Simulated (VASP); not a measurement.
## Si16C (a cell with a defect): single point with PBE

The system is Si16C (a cell with a defect).

```
Si C
1.0
     0.00000    5.43000    5.43000
     5.43000    0.00000    5.43000
     5.43000    5.43000    0.00000
Si C
16 1
Direct
  0.02559 0.87826 0.02734
  0.15295 0.08567 0.08912
  0.98761 0.02998 0.48239
  0.05773 0.22852 0.57076
  0.07827 0.47843 0.91593
  0.21507 0.32476 0.17498
  0.96292 0.57049 0.58299
  0.21005 0.63986 0.55045
  0.50712 0.02325 0.96169
  0.60278 0.21551 0.03902
  0.43937 0.07348 0.44304
  0.57958 0.17254 0.58162
  0.47540 0.58488 0.05354
  0.68607 0.63445 0.15238
  0.63237 0.50003 0.50948
  0.55654 0.75147 0.68041
  0.16714 0.61008 0.17388
```

| Item | Value |
| --- | --- |
| Program | VASP 6.6.1 |
| Task | single point |
| Functional | PBE |
| Potentials or basis | VASP PAW PBE potentials, release 64 (Si, C) |
| Cutoff | 520 eV |
| k mesh | 2 × 2 × 2 |
| Occupations | fermi-dirac, width 0.02 eV |
| Spin | collinear spin |
| Starting moments | [0.0, 0.0, 0.0, 0.0, 0.0, 0.0, 0.0, 0.0, 0.0, 0.0, 0.0, 0.0, 0.0, 0.0, 0.0, 0.0, 1.0] μB |
| Dipole correction | no |
| Further INCAR settings | LREAL = Auto; ALGO = Normal; EDIFF = 1e-06; NBANDS = 52 |

- Pressure: -1.1 GPa
- Largest force: 4.079 eV/Å
- Band gap on the k mesh: zero (filled and empty bands overlap)
- Net moment: 0.00 μB per cell
- Valence electrons inside the program's atomic spheres: Si 1.57, 1.64, 1.59, 1.63, 1.66, 1.68, 1.65, 1.61, 1.60, 1.62 (each value once); C 2.33

Forces on the atoms (eV/Å):
```
Si   0.386 -0.178  0.473
Si   0.323 -1.182 -1.311
Si  -0.951 -0.518 -0.812
Si   0.196  0.462 -0.133
Si   0.642 -1.591 -1.474
Si   2.096  0.635  1.394
Si  -0.729 -2.460 -2.495
Si   0.859  1.814  3.551
Si  -1.108  1.003  0.022
Si   0.337  0.950 -0.097
Si   0.483 -0.477  0.964
Si   0.032  1.125  0.791
Si  -0.152 -0.884 -1.454
Si  -1.008 -0.843  1.634
Si   0.712 -0.132 -1.063
Si  -1.643  1.225 -0.061
C   -0.476  1.053  0.070
```

Stress tensor (GPa, compression positive):
```
-3.67  2.14  2.19
 2.14  0.13  0.92
 2.19  0.92  0.12
```

Levels at points of the mesh, in eV from the Fermi level:
Spin up:
| k point | band 31 | band 32 | band 33 | band 34 | band 35 | band 36 | band 37 | band 38 |
| --- | --- | --- | --- | --- | --- | --- | --- | --- |
| (0.00, 0.00, 0.00) | -0.80 | -0.64 | -0.40 | -0.27 | 0.21 | 0.25 | 0.44 | 0.71 |
| (0.50, 0.00, 0.00) | -1.33 | -0.69 | -0.50 | -0.33 | 0.04 | 0.42 | 0.64 | 0.90 |
| (0.00, 0.50, 0.00) | -1.05 | -0.98 | -0.45 | 0.12 | 0.23 | 0.67 | 0.97 | 1.06 |
| (0.00, 0.00, 0.50) | -1.04 | -0.87 | -0.51 | -0.50 | -0.20 | 0.63 | 0.90 | 0.97 |
| (0.50, 0.50, 0.50) | -0.80 | -0.29 | -0.16 | -0.05 | 0.29 | 0.56 | 0.68 | 0.97 |
| (0.50, 0.50, 0.00) | -1.03 | -0.80 | -0.43 | -0.36 | 0.48 | 0.49 | 1.16 | 1.40 |
| (0.00, 0.50, 0.50) | -1.04 | -0.85 | -0.46 | -0.09 | 0.31 | 0.55 | 0.97 | 1.41 |
| (0.50, 0.00, 0.50) | -1.14 | -0.92 | -0.59 | -0.08 | 0.32 | 0.75 | 0.92 | 0.96 |
Spin down:
```tsv
k point	band 30	band 31	band 32	band 33	band 34	band 35	band 36	band 37	band 38	band 39
(0.00, 0.00, 0.00)	-1.04	-0.80	-0.64	-0.40	-0.27	0.21	0.25	0.44	0.71	0.82
(0.50, 0.00, 0.00)	-1.46	-1.33	-0.69	-0.50	-0.33	0.04	0.42	0.64	0.90	1.02
(0.00, 0.50, 0.00)	-1.21	-1.05	-0.98	-0.45	0.12	0.23	0.67	0.97	1.06	1.19
(0.00, 0.00, 0.50)	-1.41	-1.04	-0.87	-0.51	-0.50	-0.20	0.63	0.90	0.97	1.19
(0.50, 0.50, 0.50)	-1.06	-0.80	-0.29	-0.16	-0.05	0.29	0.56	0.68	0.97	1.12
(0.50, 0.50, 0.00)	-1.35	-1.03	-0.80	-0.43	-0.36	0.48	0.49	1.16	1.40	1.54
(0.00, 0.50, 0.50)	-1.26	-1.04	-0.85	-0.46	-0.09	0.31	0.55	0.97	1.41	1.64
(0.50, 0.00, 0.50)	-1.30	-1.14	-0.92	-0.59	-0.08	0.32	0.75	0.92	0.96	1.15
```

Run time: 13 min on 1 thread of Intel(R) Xeon(R) 6975P-C (Granite Rapids) (shared host), peak memory 0.7 GiB.

Caveat: the k points lie up to 0.50 Å⁻¹ apart; the atoms stand as in a frame of molecular dynamics.
